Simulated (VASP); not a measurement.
# Gd (Fm-3m) in VASP: further runs, part 2 of 2

VASP 6.6.1. The steps go on from the part before.

### 3 Single point, PBE

Contents of INCAR:

```
  PREC = Accurate
  ENCUT = 600
  EDIFF = 1E-6
  ISMEAR = -1
  SIGMA = 0.06122561905347299
  LREAL = False
  LASPH = True
  NELM = 200
  ALGO = Normal
  ISIF = 2
  LWAVE = False
  LCHARG = False
  GGA = PE
  NBANDS = 15
  GGA_COMPAT = False
  LMAXMIX = 6
```

Contents of KPOINTS:

```
Automatic mesh
0
Gamma
  20 20 20
```

Contents of POSCAR:

```
Gd
1.0
    0.0000000000      2.3598891071      2.3598891071
    2.3598891071      0.0000000000      2.3598891071
    2.3598891071      2.3598891071      0.0000000000
Gd
1
Direct
    0.0000000000      0.0000000000      0.0000000000
```

Potentials or basis: VASP PAW PBE potentials, release 64 (Gd).

Command:

```console
$ cat potpaw_PBE.64/Gd/POTCAR > POTCAR
$ mpirun -np 1 vasp_std > vasp.out
```

It took 9 min on 1 thread of Intel Xeon 8259CL, shared host; peak memory 0.29 GiB.

The run converged. Its results:

* Free energy: -4.4173 eV
* Pressure: 1.2 GPa
* Band gap on the k mesh: zero (bands 9 and 10 overlap by 0.13 eV)

Levels at points of the mesh, in eV from the Fermi level:
```csv
k point,band 6,band 7,band 8,band 9,band 10,band 11,band 12,band 13
"(0.00, 0.00, 0.00)",-0.34,-0.12,-0.12,-0.12,0.17,0.17,0.17,2.79
"(0.50, 0.00, 0.00)",-0.34,-0.15,-0.15,0.06,0.13,0.13,0.18,2.48
"(0.50, 0.50, 0.00)",-0.95,-0.12,-0.09,-0.09,-0.02,0.09,0.09,0.16
```

Caveat: spin-orbit coupling is left out, which moves the levels of the heavy elements; the run has no spin polarisation; semilocal functionals describe open f shells poorly, which spoils levels, moments and volumes. Spin polarisation is off, so any magnetic state and its effect on volume and gap are missing.

### 4 Single point, PBE

This run uses another cell than the first one, of 26.84 Å³/atom.

Contents of INCAR:

```
  ALGO = Normal
  EDIFF = 1E-6
  ENCUT = 600
  GGA = PE
  GGA_COMPAT = F
  ISIF = 2
  ISMEAR = -1
  LASPH = T
  LCHARG = T
  LELF = T
  LMAXMIX = 6
  LREAL = F
  LVHAR = T
  LWAVE = F
  NBANDS = 15
  NELM = 200
  PREC = Accurate
  SIGMA = 0.06122561905347299
```

Contents of KPOINTS:

```
k-points
0
Gamma
  20 20 20
```

Contents of POSCAR:

```
Gd
1.0
    0.0000000000      2.3765085921      2.3765085921
    2.3765085921      0.0000000000      2.3765085921
    2.3765085921      2.3765085921      0.0000000000
Gd
1
Direct
    0.0000000000      0.0000000000      0.0000000000
```

Command:

```console
$ cat potpaw_PBE.64/Gd/POTCAR > POTCAR
$ mpirun -np 1 vasp_std > vasp.out
```

It took 9.3 min on 1 thread of Intel Xeon 8259CL, shared host; peak memory 0.3 GiB.

The run converged. Its results:

```yaml
Free_energy: -4.4210 eV
Pressure: 0.8 GPa
Band_gap_on_the_k_mesh: zero (bands 9 and 10 overlap by 0.13 eV)
```

Levels at points of the mesh, in eV from the Fermi level:
```
           k point  band 6  band 7  band 8  band 9  band 10  band 11  band 12  band 13
(0.00, 0.00, 0.00)   -0.32   -0.12   -0.12   -0.12     0.17     0.17     0.17     2.77
(0.50, 0.00, 0.00)   -0.32   -0.14   -0.14    0.06     0.13     0.13     0.18     2.47
(0.50, 0.50, 0.00)   -0.89   -0.11   -0.09   -0.09    -0.02     0.09     0.09     0.16
```

Caveat: spin-orbit coupling is left out, which moves the levels of the heavy elements; the run has no spin polarisation; semilocal functionals describe open f shells poorly, which spoils levels, moments and volumes. Spin polarisation is off, so any magnetic state and its effect on volume and gap are missing.

### 5 Single point, PBE

This run uses another cell than the first one, of 26.84 Å³/atom.

Contents of INCAR:

```
SYSTEM = Gd
  PREC = Accurate
  ENCUT = 600
  EDIFF = 1E-6
  ISMEAR = -1
  SIGMA = 0.06122561905347299
  LREAL = .FALSE.
  LASPH = .TRUE.
  NELM = 200
  ALGO = Normal
  ISIF = 2
  LWAVE = .FALSE.
  LCHARG = .TRUE.
  GGA = PE
  LELF = .TRUE.
  LVHAR = .TRUE.
  NBANDS = 15
  GGA_COMPAT = .FALSE.
  LMAXMIX = 6
```

Contents of KPOINTS:

```
regular mesh
0
G
  20 20 20
  0 0 0
```

POSCAR is that of step 4.

Command:

```console
$ cat potpaw_PBE.64/Gd/POTCAR > POTCAR
$ mpirun -np 1 vasp_std > vasp.out
```

Wall time 9.2 min (1 thread of Intel Xeon 8259CL, shared host); peak memory 0.29 GiB.

It converged, with:

| Item | Value |
| --- | --- |
| Free energy | -4.4210 eV |
| Pressure | 0.8 GPa |
| Band gap on the k mesh | zero (bands 9 and 10 overlap by 0.13 eV) |

Levels at points of the mesh, in eV from the Fermi level:
```csv
k point,band 5,band 6,band 7,band 8,band 9,band 10,band 11,band 12,band 13,band 14
"(0.00, 0.00, 0.00)",-4.30,-0.32,-0.12,-0.12,-0.12,0.17,0.17,0.17,2.77,2.77
"(0.50, 0.00, 0.00)",-1.73,-0.32,-0.14,-0.14,0.06,0.13,0.13,0.18,2.47,2.47
"(0.50, 0.50, 0.00)",-1.92,-0.89,-0.11,-0.09,-0.09,-0.02,0.09,0.09,0.16,5.06
```

Caveat: spin-orbit coupling is left out, which moves the levels of the heavy elements; the run has no spin polarisation; semilocal functionals describe open f shells poorly, which spoils levels, moments and volumes. Spin polarisation is off, so any magnetic state and its effect on volume and gap are missing.

### 6 Single point, PBE

This run uses another cell than the first one, of 27.40 Å³/atom.

Contents of INCAR:

```
SYSTEM = Gd
PREC = Accurate ; ENCUT = 600
EDIFF = 1E-6 ; ISMEAR = -1
SIGMA = 0.06122561905347299 ; LREAL = .FALSE.
LASPH = .TRUE. ; NELM = 200
ALGO = Normal ; ISIF = 2
LWAVE = .FALSE. ; LCHARG = .FALSE.
GGA = PE ; NBANDS = 15
GGA_COMPAT = .FALSE. ; LMAXMIX = 6
```

Contents of KPOINTS:

```
Automatic mesh
0
G
  20 20 20
  0 0 0
```

Contents of POSCAR:

```
Gd
1.0
    0.0000000000      2.3928988244      2.3928988244
    2.3928988244      0.0000000000      2.3928988244
    2.3928988244      2.3928988244      0.0000000000
Gd
1
Direct
    0.0000000000      0.0000000000      0.0000000000
```

Potentials or basis: VASP PAW PBE potentials, release 64 (Gd).

Command:

```console
$ cat potpaw_PBE.64/Gd/POTCAR > POTCAR
$ mpirun -np 1 vasp_std > vasp.out
```

It took 9.7 min on 1 thread of Intel Xeon 8259CL, shared host; peak memory 0.3 GiB.

Results (log left out):

```yaml
Free_energy: -4.4234 eV
Pressure: 0.4 GPa
Band_gap_on_the_k_mesh: zero (bands 9 and 10 overlap by 0.12 eV)
```

Levels at points of the mesh, in eV from the Fermi level:
| k point | band 5 | band 6 | band 7 | band 8 | band 9 | band 10 | band 11 | band 12 | band 13 | band 14 |
| --- | --- | --- | --- | --- | --- | --- | --- | --- | --- | --- |
| (0.00, 0.00, 0.00) | -4.30 | -0.31 | -0.12 | -0.12 | -0.12 | 0.16 | 0.16 | 0.16 | 2.75 | 2.75 |
| (0.50, 0.00, 0.00) | -1.71 | -0.31 | -0.13 | -0.13 | 0.05 | 0.12 | 0.12 | 0.17 | 2.46 | 2.46 |
| (0.50, 0.50, 0.00) | -1.86 | -0.84 | -0.11 | -0.08 | -0.08 | -0.02 | 0.08 | 0.08 | 0.15 | 4.88 |

Caveat: spin-orbit coupling is left out, which moves the levels of the heavy elements; the run has no spin polarisation; semilocal functionals describe open f shells poorly, which spoils levels, moments and volumes. Spin polarisation is off, so any magnetic state and its effect on volume and gap are missing.

### 7 Single point, PBE

This run uses another cell than the first one, of 27.96 Å³/atom.

Contents of INCAR:

```
SYSTEM = Gd
PREC     = Accurate       ! precision mode
ENCUT    = 600            ! plane-wave cutoff, eV
EDIFF    = 1E-6           ! SCF threshold, eV
ISMEAR   = -1             ! smearing method
SIGMA    = 0.06122561905347299 ! smearing width, eV
LREAL    = .False.        ! projectors in reciprocal space
LASPH    = .True.         ! aspherical terms in the spheres
NELM     = 200            ! most SCF steps
ALGO     = Normal         ! electronic algorithm
ISIF     = 2              ! what is computed and relaxed
LWAVE    = .False.        ! write WAVECAR
LCHARG   = .False.        ! write CHGCAR
GGA      = PE             ! functional
NBANDS   = 15             ! bands
GGA_COMPAT= .False.      
LMAXMIX  = 6              ! l up to which the mixer works
```

Contents of KPOINTS:

```
Automatic mesh
0
Gamma
  20 20 20
  0 0 0
```

Contents of POSCAR:

```
Gd
1.0
    0.0000000000      2.4090675502      2.4090675502
    2.4090675502      0.0000000000      2.4090675502
    2.4090675502      2.4090675502      0.0000000000
Gd
1
Direct
    0.0000000000      0.0000000000      0.0000000000
```

Command:

```console
$ cat potpaw_PBE.64/Gd/POTCAR > POTCAR
$ mpirun -np 1 vasp_std > vasp.out
```

It took 9.7 min on 1 thread of Intel Xeon 8259CL, shared host; peak memory 0.3 GiB.

The run converged. Its results:

```
Free energy            : -4.4245 eV
Pressure               : 0.3 GPa
Band gap on the k mesh : zero (bands 9 and 10 overlap by 0.11 eV)
```

Levels at points of the mesh, in eV from the Fermi level:
| k point | band 5 | band 6 | band 7 | band 8 | band 9 | band 10 | band 11 | band 12 | band 13 | band 14 |
| --- | --- | --- | --- | --- | --- | --- | --- | --- | --- | --- |
| (0.00, 0.00, 0.00) | -4.31 | -0.30 | -0.11 | -0.11 | -0.11 | 0.16 | 0.16 | 0.16 | 2.74 | 2.74 |
| (0.50, 0.00, 0.00) | -1.69 | -0.30 | -0.13 | -0.13 | 0.05 | 0.12 | 0.12 | 0.17 | 2.45 | 2.45 |
| (0.50, 0.50, 0.00) | -1.81 | -0.79 | -0.10 | -0.08 | -0.08 | -0.02 | 0.08 | 0.08 | 0.14 | 4.71 |

Caveat: spin-orbit coupling is left out, which moves the levels of the heavy elements; the run has no spin polarisation; semilocal functionals describe open f shells poorly, which spoils levels, moments and volumes.

### 8 Overview

```csv
cell,gap on the mesh (eV),pressure (GPa)
"a = 3.337 Å, angles 60.0°, 1 atom",none,1.2
"a = 3.361 Å, angles 60.0°, 1 atom",none,0.8
"a = 3.384 Å, angles 60.0°, 1 atom",none,0.4
"a = 3.407 Å, angles 60.0°, 1 atom",none,0.3
```

Alike in all rows: task single point; level PBE; potentials or basis VASP PAW PBE potentials, release 64 (Gd); no spin polarisation; k mesh 20 × 20 × 20; cutoff (eV) 600; smearing fermi-dirac 0.0612256 eV.

Caveats: spin-orbit coupling is left out, which moves the levels of the heavy elements; the run has no spin polarisation; semilocal functionals describe open f shells poorly, which spoils levels, moments and volumes.

Absolute energies hang on the potentials; compare differences alone.
